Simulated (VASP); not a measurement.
Input of a VASP 6.6.1 run:

The input INCAR:

```
SYSTEM = Sc
  PREC = Accurate
  ENCUT = 520
  EDIFF = 1E-6
  ISMEAR = 0
  SIGMA = 0.15
  LREAL = .False.
  LASPH = .True.
  NELM = 60
  ALGO = Fast
  ISIF = 2
  LWAVE = .False.
  LCHARG = .False.
  GGA = PS
  NBANDS = 12
```

Contents of KPOINTS:

```
Automatic mesh
0
Gamma
  18 18 18
  0 0 0
```

POSCAR

```
Sc
1.0
    0.0000000000      2.2364425000      2.2023850000
    2.2364425000      0.0000000000      2.2023850000
    2.2364425000      2.2364425000      0.0000000000
Sc
1
Direct
    0.0000000000      0.0000000000      0.0000000000
```

Potentials or basis: VASP PAW PBE potentials, release 64 (Sc_sv).

Run with:

```console
$ cat potpaw_PBE.64/Sc_sv/POTCAR > POTCAR
$ mpirun -np 1 vasp_std > vasp.out
```

**Question.** Estimate the pressure.

**Answer.** 4.1 GPa.

**Question.** What does it give for the band gap on the k mesh?

**Answer.** Zero (an odd number of electrons rules out a gap without spin polarisation).

Stress tensor (GPa, compression positive):
```
3.94 0.00 0.00
0.00 3.94 0.00
0.00 0.00 4.41
```

Caveat: the cell differs from its parent crystal (strain -0.015 along x and y, -0.030 along z); the cell stands under pressure; the PAW data sets were made with another functional, which shifts forces and pressure a little.

Run time: the PBEsol single point behind this took 41 s of wall time on one MPI rank of Intel Xeon 6975P-C (Granite Rapids). The host was shared, so the time is rough.
